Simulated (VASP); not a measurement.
# Li (Immm) in VASP: relaxation of cell and atoms with PBE

Aim: the relaxation of cell and atoms of Li with PBE.

Program: VASP 6.6.1. These are calculated values, not measurements. Logs are shortened: lines on timing, memory, paths and dates and some standing lists are left out, and cuts for length are marked.

### Step 1. The cell of the first run

The typed cell holds 1 atom: a = 2.975 Å, b = 2.975 Å, c = 2.975 Å, α = 109.23°, β = 109.99°, γ = 109.19°.

### Step 2. Relaxation of cell and atoms, PBE

INCAR reads:

```
  PREC = Accurate
  ENCUT = 600
  EDIFF = 1E-7
  ISMEAR = -1
  SIGMA = 0.15
  LREAL = F
  LASPH = T
  NELM = 60
  ALGO = Fast
  ISIF = 3
  LWAVE = F
  LCHARG = F
  GGA = PE
  IBRION = 2
  NSW = 80
  EDIFFG = -0.001
```

KPOINTS reads:

```
Automatic mesh
0
Gamma
  24 24 24
```

POSCAR reads:

```
Li
1.0
   -1.7227693538      1.7068202646      1.7236276828
    1.7227693538     -1.7068202646      1.7236276828
    1.7227693538      1.7068202646     -1.7236276828
Li
1
Direct
    0.0000000000      0.5000000000      0.5000000000
```

Potentials or basis: VASP PAW PBE potentials, release 64 (Li_sv).

Command:

```bash
$ cat potpaw_PBE.64/Li_sv/POTCAR > POTCAR
$ mpirun -np 1 vasp_std > vasp.out
```

OUTCAR:

```text
PREC = Accurate
   ENCUT = 600
   EDIFF = 1E-7
   ISMEAR = -1
   LREAL = F
   LASPH = T
   NELM = 60
   ISIF = 3
   GGA = PE
   IBRION = 2
   NSW = 80
   EDIFFG = -0.001

 ion  position               nearest neighbor table
   1  0.000  0.500  0.500-

  LATTYP: Found a body centered orthorhombic cell.
 ALAT       =     3.4136405292
 B/A-ratio  =     1.0093443285
 C/A-ratio  =     1.0098472104

  Lattice vectors:

 A1 = (   1.7227693538,  -1.7068202646,  -1.7236276828)
 A2 = (  -1.7227693538,   1.7068202646,  -1.7236276828)
 A3 = (   1.7227693538,   1.7068202646,   1.7236276828)

Analysis of symmetry for initial positions (statically):
=====================================================================
 Subroutine PRICEL returns:
 Original cell was already a primitive cell.

 Routine SETGRP: Setting up the symmetry group for a
 body centered orthorhombic supercell.

 Subroutine GETGRP returns: Found  8 space group operations
 (whereof  8 operations were pure point group operations)
 out of a pool of  8 trial point group operations.

The static configuration has the point symmetry D_2h.

Analysis of symmetry for dynamics (positions and initial velocities):
=====================================================================
 Subroutine PRICEL returns:
 Original cell was already a primitive cell.

 Routine SETGRP: Setting up the symmetry group for a
 body centered orthorhombic supercell.

 Subroutine GETGRP returns: Found  8 space group operations
 (whereof  8 operations were pure point group operations)
 out of a pool of  8 trial point group operations.

The dynamic configuration has the point symmetry D_2h.

 Subroutine INISYM returns: Found  8 space group operations
 (whereof  8 operations are pure point group operations),
 and found     1 'primitive' translations

----------------------------------------------------------------------------------------

                                     Primitive cell

  volume of cell :      20.2730

  direct lattice vectors                    reciprocal lattice vectors
    -1.722769354  1.706820265  1.723627683     0.000000000  0.292942386  0.290085849
     1.722769354 -1.706820265  1.723627683     0.290230378  0.000000000  0.290085849
     1.722769354  1.706820265 -1.723627683     0.290230378  0.292942386  0.000000000

  length of vectors
     2.975241511  2.975241511  2.975241511     0.412268167  0.410345552  0.412369874

  position of ions in fractional coordinates (direct lattice)
     0.000000000  0.500000000  0.500000000

  ion indices of the primitive-cell ions
   primitive index   ion index
                 1           1

----------------------------------------------------------------------------------------

 KPOINTS: Automatic mesh

Automatic generation of k-mesh.
 Grid dimensions read from file:
 generate k-points for:   24   24   24

 Generating k-lattice:

  Cartesian coordinates                     Fractional coordinates (reciprocal lattice)
     0.000000000  0.012205933  0.012086910     0.041666667  0.000000000  0.000000000
     0.012092932  0.000000000  0.012086910     0.000000000  0.041666667  0.000000000
     0.012092932  0.012205933  0.000000000     0.000000000  0.000000000  0.041666667

  Length of vectors
     0.017177840  0.017097731  0.017182078

  Shift w.r.t. Gamma in fractional coordinates (k-lattice)
     0.000000000  0.000000000  0.000000000

 Subroutine IBZKPT returns following result:
 ===========================================

 Found   1963 irreducible k-points:

 Following reciprocal coordinates:
            Coordinates               Weight
  0.000000  0.000000  0.000000      1.000000
  0.041667  0.000000 -0.000000      4.000000
  0.083333  0.000000  0.000000      4.000000
  0.125000  0.000000 -0.000000      4.000000
  0.166667  0.000000  0.000000      4.000000
  0.208333  0.000000 -0.000000      4.000000
[... 16 lines left out ...]
  0.375000  0.041667 -0.000000      8.000000
  0.416667  0.041667 -0.000000      8.000000
 [... further k-points ...]
   k-points           NKPTS =   1963   k-points in BZ     NKDIM =   1963   number of bands    NBANDS=      5
   number of dos      NEDOS =    301   number of ions     NIONS =      1
   total plane-waves  NPLWV =  13824
   dimension x,y,z NGX =    24 NGY =   24 NGZ =   24
   dimension x,y,z NGXF=    48 NGYF=   48 NGZF=   48
   ions per type =               1
   NGX,Y,Z   is equivalent  to a cutoff of  13.41, 13.41, 13.41 a.u.
   NGXF,Y,Z  is equivalent  to a cutoff of  26.82, 26.82, 26.82 a.u.
 SYSTEM =  unknown system
   PREC   = accura    normal or accurate (medium, high low for compatibility)
   ISTART =      0    job   : 0-new  1-cont  2-samecut
   ICHARG =      2    charge: 1-file 2-atom 10-const
   ISPIN  =      1    spin polarized calculation?
   LNONCOLLINEAR =      F non collinear calculations
   LSORBIT =      F    spin-orbit coupling
   LASPH  =      T    aspherical Exc in radial PAW
   ENCUT  =  600.0 eV  44.10 Ry    6.64 a.u.   5.94  5.94  5.94*2*pi/ulx,y,z
   NELM   =     60;   NELMIN=  2; NELMDL= -5     # of ELM steps
   EDIFF  = 0.1E-06   stopping-criterion for ELM
   LREAL  =      F    real-space projection
   EDIFFG = -.1E-02   stopping-criterion for IOM
   NSW    =     80    number of steps for IOM
   IBRION =      2    ionic relax: 0-MD 1-quasi-New 2-CG
   NFREE  =      1    steps in history (QN), initial steepest desc. (CG)
   ISIF   =      3    stress and relaxation
   ISYM   =      2    0-nonsym 1-usesym 2-fastsym
   POTIM  = 0.5000    time-step for ionic-motion
   TEBEG  =    0.0;   TEEND  =   0.0 temperature during run
   PSTRESS=    0.0 pullay stress
   NELECT =       3.0000    total number of electrons
   NUPDOWN=      -1.0000    fix difference up-down
   EMIN   =  10.00;   EMAX   =-10.00  energy-range for DOS
   EFERMI =   0.00;   METHOD = LEGACY
   ISMEAR =    -1;   SIGMA  =   0.15  broadening in eV -4-tet -1-fermi 0-gaus
   EFERMI_NEDOS =   21; number of points for ismear=-14 and -15
   IALGO  =     68    algorithm
   IMIX   =      4    mixing-type and parameters
     AMIX     =   0.40;   BMIX     =  1.00
     AMIX_MAG =   1.60;   BMIX_MAG =  1.00
  volume/ion in A,a.u.               =      20.27       136.81
  Fermi-wavevector in a.u.,A,eV,Ry     =   0.865916  1.636344 10.201793  0.749811
  Thomas-Fermi vector in A             =   1.984229
   LORBIT       =      0    0 simple, 1 ext, 2 COOP (PROOUT), +10 PAW based schemes
   GGA     = PE    functional components
   LHFCALC =     F    Hartree Fock is set to
   AEXX    =    0.0000 exact exchange contribution
   IVDW    =     0    specifies the selected vdW correction
   LEPSILON=     F    determine dielectric tensor
   LRPA    =     F    only Hartree local field effects (RPA)
 conjugate gradient relaxation of ions
 non-spin polarized calculation
 RMM-DIIS sequential band-by-band and
  energy-cutoff  :      600.00
  volume of cell :       20.27
 maximum number of plane-waves:       694
   NGX = 11   NGY = 11   NGZ = 11

--------------------------------------- Ionic step        1  -------------------------------------------

 number of electron       3.0000000 magnetization

 Free energy of the ion-electron system (eV)
  ---------------------------------------------------
  ext. energy  EPLUGINS =         0.00000000
  ---------------------------------------------------
  free energy    TOTEN  =        -1.92213410 eV

  energy without entropy =       -1.88669359  energy(sigma->0) =       -1.90441385

------------------------ aborting loop because EDIFF is reached ----------------------------------------

  FORCE on cell =-STRESS in cart. coord.  units (eV):
  Direction    XX          YY          ZZ          XY          YZ          ZX
  --------------------------------------------------------------------------------------
  -------------------------------------------------------------------------------------
  Total       -0.0126053     -0.0105138     -0.0126748      0.0000000      0.0000000      0.0000000
  in kB       -0.9962011     -0.8309051     -1.0016915      0.0000000      0.0000000      0.0000000
  external PRESSURE =      -0.9429326 kB  Pullay stress =       0.0000000 kB
[... 86 lines left out ...]
  FREE ENERGIE OF THE ION-ELECTRON SYSTEM (eV)
  ---------------------------------------------------
  free  energy   TOTEN  =        -1.9221700592 eV

  energy  without entropy=       -1.8867979337  energy(sigma->0) =       -1.90448400

[... ionic steps 4 to 7 ...]

--------------------------------------- Ionic step        8  -------------------------------------------

 number of electron       3.0000002 magnetization

------------------------ aborting loop because EDIFF is reached ----------------------------------------

  FORCE on cell =-STRESS in cart. coord.  units (eV):
  Direction    XX          YY          ZZ          XY          YZ          ZX
  --------------------------------------------------------------------------------------
  -------------------------------------------------------------------------------------
  Total       -0.0003015      0.0013925     -0.0003672     -0.0000000      0.0000000      0.0000000
  in kB       -0.0239913      0.1108028     -0.0292172     -0.0000000      0.0000000      0.0000000
  external PRESSURE =       0.0191981 kB  Pullay stress =       0.0000000 kB
[... 55 lines left out ...]
  energy  without entropy=       -1.8868057798  energy(sigma->0) =       -1.90448902

--------------------------------------- Ionic step       10  -------------------------------------------

 number of electron       3.0000002 magnetization

 Free energy of the ion-electron system (eV)
  ---------------------------------------------------
  ext. energy  EPLUGINS =         0.00000000
  ---------------------------------------------------
  free energy    TOTEN  =        -1.92217439 eV

  energy without entropy =       -1.88680766  energy(sigma->0) =       -1.90449102

 E-fermi :   0.6432     XC(G=0):  -7.0607

 val. band max:        0.6426058226   @ k =   0.5000   0.2917  -0.0000
 cond. band min:       0.6443410114   @ k =  -0.3750   0.4583   0.0833
 fundamental gap:      0.0017351888
 Fermi energy:         0.6431503088

 k-point     1 :       0.0000    0.0000    0.0000
  band No.  band energies     occupation
      1     -45.8720      2.00000
      2      -2.9263      2.00000
      3      15.3071      0.00000
      4      15.3089      0.00000
      5      15.3396      0.00000

 k-point     2 :       0.0417    0.0000   -0.0000
  band No.  band energies     occupation
      1     -45.8717      2.00000
      2      -2.8932      2.00000
      3      15.1044      0.00000
      4      15.1284      0.00000
      5      15.2643      0.00000
[... 169 lines left out ...]
 k-point    24 :       0.4167    0.0417   -0.0000
  band No.  band energies     occupation
      1     -45.8528      2.00000
      2       0.5071      1.42469
      3       4.5410      0.00000
      4      10.9788      0.00000
      5      12.2002      0.00000

 [... further k-points ...]

------------------------ aborting loop because EDIFF is reached ----------------------------------------

  FORCE on cell =-STRESS in cart. coord.  units (eV):
  Direction    XX          YY          ZZ          XY          YZ          ZX
  --------------------------------------------------------------------------------------
  -------------------------------------------------------------------------------------
  Total       -0.0000130      0.0009838     -0.0000652     -0.0000000      0.0000000      0.0000000
  in kB       -0.0010350      0.0782852     -0.0051894     -0.0000000      0.0000000      0.0000000
  external PRESSURE =       0.0240203 kB  Pullay stress =       0.0000000 kB
[... 16 lines left out ...]
  FREE ENERGIE OF THE ION-ELECTRON SYSTEM (eV)
  ---------------------------------------------------
  free  energy   TOTEN  =        -1.9221743865 eV

  energy  without entropy=       -1.8868076604  energy(sigma->0) =       -1.90449102

 reached required accuracy - stopping structural energy minimisation
```

Wall time 11 min (1 thread of Intel Xeon Platinum 8259CL at 2.50GHz (Skylake/Cascade Lake), shared host); peak memory 0.37 GiB.

Results:

```yaml
Free_energy: -1.9222 eV
Relaxed_volume: 20.13 Å³/atom
Relaxed_cell: a = 2.968 Å, b = 2.968 Å, c = 2.968 Å, α = 109.34°, β = 109.77°, γ = 109.31°
Space_group_after_relaxing_to_0.1_Å: Im-3m (No. 229)
Energy_gained_by_relaxing: 0.0 meV/atom
Ionic_steps: 10
Pressure_after_relaxing: 0.0 GPa
Band_gap_on_the_k_mesh: zero (an odd number of electrons rules out a gap without spin polarisation)
```

Final structure:
```cif
data_structure
_symmetry_space_group_name_H-M 'P 1'
_symmetry_Int_Tables_number 1
_cell_length_a 2.9684
_cell_length_b 2.9684
_cell_length_c 2.9684
_cell_angle_alpha 109.337
_cell_angle_beta 109.770
_cell_angle_gamma 109.308
_cell_volume 20.13
loop_
_atom_site_label
_atom_site_type_symbol
_atom_site_fract_x
_atom_site_fract_y
_atom_site_fract_z
_atom_site_occupancy
Li1 Li 0.00000 0.50000 0.50000 1
```

Levels at points of the mesh, in eV from the Fermi level:
```tsv
k point	band 1	band 2	band 3	band 4	band 5
(0.00, 0.00, 0.00)	-46.52	-3.57	14.66	14.67	14.70
(0.50, 0.00, 0.00)	-46.50	0.25	3.29	10.39	11.86
(0.00, 0.50, 0.00)	-46.50	0.23	3.26	10.46	11.96
(0.50, 0.50, 0.00)	-46.50	0.25	3.29	10.38	11.85
(0.50, 0.50, 0.50)	-46.48	5.50	5.51	5.63	7.77
```

Caveat: the cutoff is under 1.25 times the usual one of these potentials, so pressure, stress and relaxed cells hold a basis-set (Pulay) error.
